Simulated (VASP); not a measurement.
# NaTiF2 (P1) in VASP: density of states with PBE+U

Aim: the density of states of NaTiF2 with PBE+U.

Everything below comes from runs of VASP 6.6.1. Logs are shortened: lines on timing, memory, paths and dates and some standing lists are left out, and cuts for length are marked.

### Step 1. The cell of the first run

The typed cell holds 4 atoms: a = 3.060 Å, b = 3.066 Å, c = 6.454 Å, α = 75.85°, β = 90.31°, γ = 61.05°.

### Step 2. Density of states, PBE+U

POSCAR reads:

```
NaTiF2
1.0
    1.5529880000      2.6370660000     -0.0010690000
   -1.5584230000      2.6402040000      0.0069460000
   -1.5724610000      0.8878210000      6.1957200000
Ti Na F
1 1 2
Direct
    0.0017990000      0.9975990000      0.0030320000
    0.4782790000      0.9872830000      0.5164720000
    0.2311600000      0.4574230000      0.8121520000
    0.7295780000      0.5724440000      0.1837850000
```

INCAR.step1 reads:

```
SYSTEM = NaTiF2
ALGO = Normal ; EDIFF = 1E-6
ENCUT = 520 ; GGA = PE
ISIF = 2 ; ISMEAR = -1
LASPH = .TRUE. ; LCHARG = .TRUE.
LDAU = .TRUE. ; LDAUJ = 0 0 0
LDAUL = 2 -1 -1 ; LDAUPRINT = 1
LDAUTYPE = 2 ; LDAUU = 6.64 0 0
LMAXMIX = 4 ; LREAL = .FALSE.
LWAVE = .FALSE. ; NBANDS = 24
NELM = 150 ; PREC = Accurate
SIGMA = 0.1
```

KPOINTS.step1 reads:

```
k-points
0
G
  7 7 3
  0 0 0
```

INCAR.step2 reads:

```
SYSTEM = NaTiF2
ALGO = Normal ; EDIFF = 1E-6
ENCUT = 520 ; GGA = PE
ICHARG = 11 ; ISIF = 2
ISMEAR = -5 ; LASPH = .TRUE.
LCHARG = .FALSE. ; LDAU = .TRUE.
LDAUJ = 0 0 0 ; LDAUL = 2 -1 -1
LDAUPRINT = 1 ; LDAUTYPE = 2
LDAUU = 6.64 0 0 ; LMAXMIX = 4
LORBIT = 11 ; LREAL = .FALSE.
LWAVE = .FALSE. ; NBANDS = 24
NEDOS = 2001 ; NELM = 150
PREC = Accurate ; SIGMA = 0.1
```

KPOINTS.step2 reads:

```
k-points
0
G
  11 11 5
  0 0 0
```

Potentials or basis: VASP PAW PBE potentials, release 64 (Ti_sv, Na_pv, F).

Started as:

```bash
$ cat potpaw_PBE.64/Ti_sv/POTCAR potpaw_PBE.64/Na_pv/POTCAR potpaw_PBE.64/F/POTCAR > POTCAR
$ cp INCAR.step1 INCAR
$ cp KPOINTS.step1 KPOINTS
$ mpirun -np 1 vasp_std > vasp.out
$ cp INCAR.step2 INCAR
$ cp KPOINTS.step2 KPOINTS
$ mpirun -np 1 vasp_std > vasp.out
```

OUTCAR:

```text
SYSTEM = NaTiF2
   EDIFF = 1E-6
   ENCUT = 520
   GGA = PE
   ICHARG = 11
   ISIF = 2
   ISMEAR = -5
   LASPH = .TRUE.
   LORBIT = 11
   LREAL = .FALSE.
   NELM = 150
   PREC = Accurate

 ion  position               nearest neighbor table
   1  0.002  0.998  0.003-   4 2.02   3 2.03   4 2.11   3 2.15   4 2.18   3 2.23
   2  0.478  0.987  0.516-
   3  0.231  0.457  0.812-   1 2.03   1 2.15   1 2.23
   4  0.730  0.572  0.184-   1 2.02   1 2.11   1 2.18

  LATTYP: Found a triclinic cell.
 ALAT       =     3.1114229057
 B/A-ratio  =     0.9853515366
 C/A-ratio  =     2.0689221245
 COS(alpha) =     0.0009937140
 COS(beta)  =     0.2364522951
 COS(gamma) =     0.5091899662

  Lattice vectors:

 A1 = (  -3.1114110000,   0.0031380000,   0.0080150000)
 A2 = (  -1.5584230000,   2.6402040000,   0.0069460000)
 A3 = (  -1.5389500000,  -0.8846830000,  -6.1877050000)

Analysis of symmetry for initial positions (statically):
=====================================================================
 Subroutine PRICEL returns:
 Original cell was already a primitive cell.

 Routine SETGRP: Setting up the symmetry group for a
 triclinic supercell.

 Subroutine GETGRP returns: Found  1 space group operations
 (whereof  1 operations were pure point group operations)
 out of a pool of  2 trial point group operations.

The static configuration has the point symmetry C_1 .

Analysis of symmetry for dynamics (positions and initial velocities):
=====================================================================
 Subroutine PRICEL returns:
 Original cell was already a primitive cell.

 Routine SETGRP: Setting up the symmetry group for a
 triclinic supercell.

 Subroutine GETGRP returns: Found  1 space group operations
 (whereof  1 operations were pure point group operations)
 out of a pool of  2 trial point group operations.

The dynamic configuration has the point symmetry C_1 .

 Subroutine INISYM returns: Found  1 space group operations
 (whereof  1 operations are pure point group operations),
 and found     1 'primitive' translations

----------------------------------------------------------------------------------------

                                     Primitive cell

  volume of cell :      50.8247

  direct lattice vectors                    reciprocal lattice vectors
     1.552988000  2.637066000 -0.001069000     0.321729270  0.189762609  0.054462032
    -1.558423000  2.640204000  0.006946000    -0.321486744  0.189281891 -0.108715985
    -1.572461000  0.887821000  6.195720000     0.000415928 -0.000179462  0.161533020

  length of vectors
     3.060374153  3.065845341  6.453511141     0.377472759  0.388587862  0.161533655

  position of ions in fractional coordinates (direct lattice)
     0.001799000  0.997599000  0.003032000
     0.478279000  0.987283000  0.516472000
     0.231160000  0.457423000  0.812152000
     0.729578000  0.572444000  0.183785000

  ion indices of the primitive-cell ions
   primitive index   ion index
                 1           1
                 2           2
                 3           3
                 4           4

----------------------------------------------------------------------------------------

 KPOINTS: k-points

Automatic generation of k-mesh.
 Grid dimensions read from file:
 generate k-points for:   11   11    5

 Generating k-lattice:

  Cartesian coordinates                     Fractional coordinates (reciprocal lattice)
     0.029248115  0.017251146  0.004951094     0.090909091  0.000000000  0.000000000
[... 53 lines left out ...]
   ISTART =      0    job   : 0-new  1-cont  2-samecut
   ICHARG =     11    charge: 1-file 2-atom 10-const
   ISPIN  =      1    spin polarized calculation?
   LNONCOLLINEAR =      F non collinear calculations
   LSORBIT =      F    spin-orbit coupling
   LASPH  =      T    aspherical Exc in radial PAW
   ENCUT  =  520.0 eV  38.22 Ry    6.18 a.u.   5.69  5.70 12.00*2*pi/ulx,y,z
   NELM   =    150;   NELMIN=  2; NELMDL=  0     # of ELM steps
   EDIFF  = 0.1E-05   stopping-criterion for ELM
   LREAL  =      F    real-space projection
   EDIFFG = 0.1E-04   stopping-criterion for IOM
   NSW    =      0    number of steps for IOM
   IBRION =     -1    ionic relax: 0-MD 1-quasi-New 2-CG
   NFREE  =      0    steps in history (QN), initial steepest desc. (CG)
   ISIF   =      2    stress and relaxation
   ISYM   =      2    0-nonsym 1-usesym 2-fastsym
   POTIM  = 0.5000    time-step for ionic-motion
   TEBEG  =    0.0;   TEEND  =   0.0 temperature during run
   PSTRESS=    0.0 pullay stress
   NELECT =      33.0000    total number of electrons
   NUPDOWN=      -1.0000    fix difference up-down
   EMIN   =  10.00;   EMAX   =-10.00  energy-range for DOS
   EFERMI =   0.00;   METHOD = LEGACY
   ISMEAR =    -5;   SIGMA  =   0.10  broadening in eV -4-tet -1-fermi 0-gaus
   EFERMI_NEDOS =   21; number of points for ismear=-14 and -15
   IALGO  =     38    algorithm
   IMIX   =      4    mixing-type and parameters
     AMIX     =   0.40;   BMIX     =  1.00
     AMIX_MAG =   1.60;   BMIX_MAG =  1.00
  volume/ion in A,a.u.               =      12.71        85.75
  Fermi-wavevector in a.u.,A,eV,Ry     =   1.417603  2.678880 27.342229  2.009597
  Thomas-Fermi vector in A             =   2.538816
   LORBIT       =     11    0 simple, 1 ext, 2 COOP (PROOUT), +10 PAW based schemes
 LDA+U is selected, type is set to LDAUTYPE =  2
   angular momentum for each species LDAUL =     2   -1   -1
   U (eV)           for each species LDAUU =   6.6  0.0  0.0
   J (eV)           for each species LDAUJ =   0.0  0.0  0.0
   GGA     = PE    functional components
   LHFCALC =     F    Hartree Fock is set to
   AEXX    =    0.0000 exact exchange contribution
   IVDW    =     0    specifies the selected vdW correction
   LEPSILON=     F    determine dielectric tensor
   LRPA    =     F    only Hartree local field effects (RPA)
 non-spin polarized calculation
 Fermi weights with tetrahedron method with Bloechl corrections
  energy-cutoff  :      520.00
  volume of cell :       50.82
 maximum number of plane-waves:      1386

atom =   1  type =  1  l = 2

 onsite density matrix

spin component  1

  0.2431  0.0000  0.0024 -0.1894 -0.0015
  0.0000  0.2189  0.0209  0.0022 -0.1633
  0.0024  0.0209  0.0418 -0.0023 -0.0262
 -0.1894  0.0022 -0.0023  0.2439 -0.0004
 -0.0015 -0.1633 -0.0262 -0.0004  0.2657

spin component  2

  0.2431  0.0000  0.0024 -0.1894 -0.0015
  0.0000  0.2189  0.0209  0.0022 -0.1633
  0.0024  0.0209  0.0418 -0.0023 -0.0262
 -0.1894  0.0022 -0.0023  0.2439 -0.0004
 -0.0015 -0.1633 -0.0262 -0.0004  0.2657

 occupancies and eigenvectors

  o =  0.0386  v =  0.0028  0.0327 -0.9952 -0.0088 -0.0915  0.0000  0.0000  0.0000  0.0000  0.0000      0.0000  0.0000  0.0000  0.0000  0.0000  0.0000  0.0000  0.0000  0.0000  0.0000
  o =  0.0386  v =  0.0000  0.0000  0.0000  0.0000  0.0000  0.0028  0.0327 -0.9952 -0.0088 -0.0915      0.0000  0.0000  0.0000  0.0000  0.0000  0.0000  0.0000  0.0000  0.0000  0.0000
  o =  0.0541  v =  0.7077 -0.0159 -0.0041  0.7062 -0.0067  0.0000  0.0000  0.0000  0.0000  0.0000      0.0000  0.0000  0.0000  0.0000  0.0000  0.0000  0.0000  0.0000  0.0000  0.0000
  o =  0.0541  v =  0.0000  0.0000  0.0000  0.0000  0.0000  0.7077 -0.0159 -0.0041  0.7062 -0.0067      0.0000  0.0000  0.0000  0.0000  0.0000  0.0000  0.0000  0.0000  0.0000  0.0000
  o =  0.0773  v = -0.0151 -0.7572  0.0351 -0.0079 -0.6520  0.0000  0.0000  0.0000  0.0000  0.0000      0.0000  0.0000  0.0000  0.0000  0.0000  0.0000  0.0000  0.0000  0.0000  0.0000
  o =  0.0773  v =  0.0000  0.0000  0.0000  0.0000  0.0000 -0.0151 -0.7572  0.0351 -0.0079 -0.6520      0.0000  0.0000  0.0000  0.0000  0.0000  0.0000  0.0000  0.0000  0.0000  0.0000
  o =  0.4104  v =  0.0000  0.0000  0.0000  0.0000  0.0000  0.0079  0.6521  0.0907  0.0001 -0.7527      0.0000  0.0000  0.0000  0.0000  0.0000  0.0000  0.0000  0.0000  0.0000  0.0000
  o =  0.4104  v =  0.0079  0.6521  0.0907  0.0001 -0.7527  0.0000  0.0000  0.0000  0.0000  0.0000      0.0000  0.0000  0.0000  0.0000  0.0000  0.0000  0.0000  0.0000  0.0000  0.0000
  o =  0.4330  v =  0.0000  0.0000  0.0000  0.0000  0.0000 -0.7063  0.0077 -0.0079  0.7079 -0.0016      0.0000  0.0000  0.0000  0.0000  0.0000  0.0000  0.0000  0.0000  0.0000  0.0000
  o =  0.4330  v = -0.7063  0.0077 -0.0079  0.7079 -0.0016  0.0000  0.0000  0.0000  0.0000  0.0000      0.0000  0.0000  0.0000  0.0000  0.0000  0.0000  0.0000  0.0000  0.0000  0.0000

 number of electron      32.9999991 magnetization

 Free energy of the ion-electron system (eV)
  ---------------------------------------------------
  ext. energy  EPLUGINS =         0.00000000
  ---------------------------------------------------
  free energy    TOTEN  =       -14.79742639 eV

  energy without entropy =      -14.79742639  energy(sigma->0) =      -14.79742639

 E-fermi :   7.3352     XC(G=0): -10.2129

 val. band max:        7.3171938597   @ k =   0.2727   0.3636   0.2000
 cond. band min:       7.2965822967   @ k =   0.0000  -0.0909   0.4000
 fundamental gap:     -0.0206115629
 Fermi energy:         7.3352354918

 k-point     1 :       0.0000    0.0000    0.0000
  band No.  band energies     occupation
      1     -51.6088      2.00000
      2     -28.3716      2.00000
      3     -27.7388      2.00000
      4     -27.5149      2.00000
      5     -20.5809      2.00000
      6     -20.0322      2.00000
[... 637 lines left out ...]
     23      13.2101      0.00000
     24      14.7300      0.00000

 [... further k-points ...]
[... 5 lines left out ...]
  --------------------------------------------------------------------------------------
  -------------------------------------------------------------------------------------
  Total        3.8690905      7.7505733      6.8825695      0.0281744     -2.0406085      0.0715311
  in kB      121.9676154    244.3258809    216.9632844      0.8881566    -64.3273011      2.2549164
  external PRESSURE =     194.4189269 kB  Pullay stress =       0.0000000 kB

 VOLUME and BASIS-vectors are now :
 -----------------------------------------------------------------------------
  energy-cutoff  :      520.00
  volume of cell :       50.82
      direct lattice vectors                 reciprocal lattice vectors
     1.552988000  2.637066000 -0.001069000     0.321729270  0.189762609  0.054462032
    -1.558423000  2.640204000  0.006946000    -0.321486744  0.189281891 -0.108715985
    -1.572461000  0.887821000  6.195720000     0.000415928 -0.000179462  0.161533020

 POSITION                                       TOTAL-FORCE (eV/Angst)
 -----------------------------------------------------------------------------------
     -1.55666      2.64130      0.02571        -0.648582     -0.157271     -0.200885
     -1.60798      4.32642      3.20626         0.000644      0.004003     -0.129947
     -1.63095      2.53832      5.03480         0.284469      1.020057     -1.501352
     -0.04808      3.59848      1.14188         0.363468     -0.866789      1.832184
 -----------------------------------------------------------------------------------
    total drift:                                0.001669      0.000228      0.000515

  FREE ENERGIE OF THE ION-ELECTRON SYSTEM (eV)
  ---------------------------------------------------
  free  energy   TOTEN  =       -14.7974263916 eV

  energy  without entropy=      -14.7974263916  energy(sigma->0) =      -14.79742639

 total charge

# of ion       s       p       d       tot
------------------------------------------
    1        2.128   6.094   2.003  10.225
    2        0.141   5.974   0.000   6.115
    3        1.747   4.387   0.000   6.134
    4        1.747   4.391   0.000   6.138
--------------------------------------------------
tot          5.762  20.846   2.003  28.612
```

Wall time 3.6 min (1 thread of Intel Xeon Platinum 8259CL at 2.50GHz (Skylake/Cascade Lake), shared host); peak memory 0.42 GiB.

What came out:

* Valence electrons inside the program's atomic spheres: Ti 10.22; Na 6.12; F 6.13, 6.14

Levels at points of the mesh, in eV from the Fermi level:
```
           k point  band 14  band 15  band 16  band 17  band 18  band 19
(0.00, 0.00, 0.00)    -8.41    -8.38    -2.63    -0.34    -0.29     1.31
```

Eigenvalues of the final occupation matrices:
```
    site  spin  trace               eigenvalues
site 1 d     1   1.01  0.04 0.05 0.08 0.41 0.43
site 1 d     2   1.01  0.04 0.05 0.08 0.41 0.43
```

Caveat: an odd number of electrons without spin polarisation forces a metal; a magnetic or distorted state may lie lower; U without spin polarisation on a metal has little footing; tetrahedron occupations give inexact forces and stress in metals.
